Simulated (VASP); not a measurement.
Runs of VASP 6.6.1 on W3N4. The structure is cubic, space group Pm-3m (No. 221). Conventional cell: a = 4.122 Å, b = 4.122 Å, c = 4.122 Å, α = 90.00°, β = 90.00°, γ = 90.00°. W (site symmetry 4/mmm) has 6 N at 2.06 Å within 2.7 Å. Within 2.7 Å of N (site symmetry m-3m) lie 6 W at 2.06 Å. N (site symmetry 4/mmm) has 4 W at 2.06 Å within 2.7 Å. 

```tsv
potentials or basis	spin	k mesh	cutoff (eV)	smearing	gap on the mesh (eV)	pressure (GPa)
VASP PAW PBE potentials, release 64 (W_sv, N_h)	off	8 × 8 × 8	1330	gaussian 0.1 eV	none	(a)
VASP PAW PBE potentials, release 64 (W_sv, N)	off	5 × 5 × 5	600	gaussian 0.1 eV	none	28.3
VASP PAW PBE potentials, release 64 (W_sv, N)	off	5 × 5 × 5	600	gaussian 0.4 eV	none	28.4
VASP PAW PBE potentials, release 64 (W_sv, N)	off	5 × 5 × 5	600	gaussian 0.01 eV	none	28.3
VASP PAW PBE potentials, release 64 (W_sv, N)	collinear, zero start	4 × 4 × 4	600	gaussian 0.1 eV	none	30.3
```

Alike in all rows: task single point; level PBE; cell as given.

Problem. Fill in the values left out.

Solution. (a) 29.0.

Caveats: some runs use coarse meshes; spin-orbit coupling is left out, which moves the levels of the heavy elements; the cell stands under pressure (at least some runs); so wide a smearing shifts energies and pressures (at least some runs).

A k mesh can miss the band edges, and the runs leave out spin-orbit coupling on W.

A gap of «none» marks levels without a gap at the run's occupations.

Timing: 5 timed runs behind this (PBE single point; inputs of 7 atoms) took 22 s to 3.8 min of wall time each (median 53 s), on one MPI rank of Intel Xeon 8481C or Intel Xeon Platinum 8488C (Sapphire Rapids). Launch command: `mpirun -np 1 vasp_std > vasp.out`. The hosts were shared, so the times are rough.
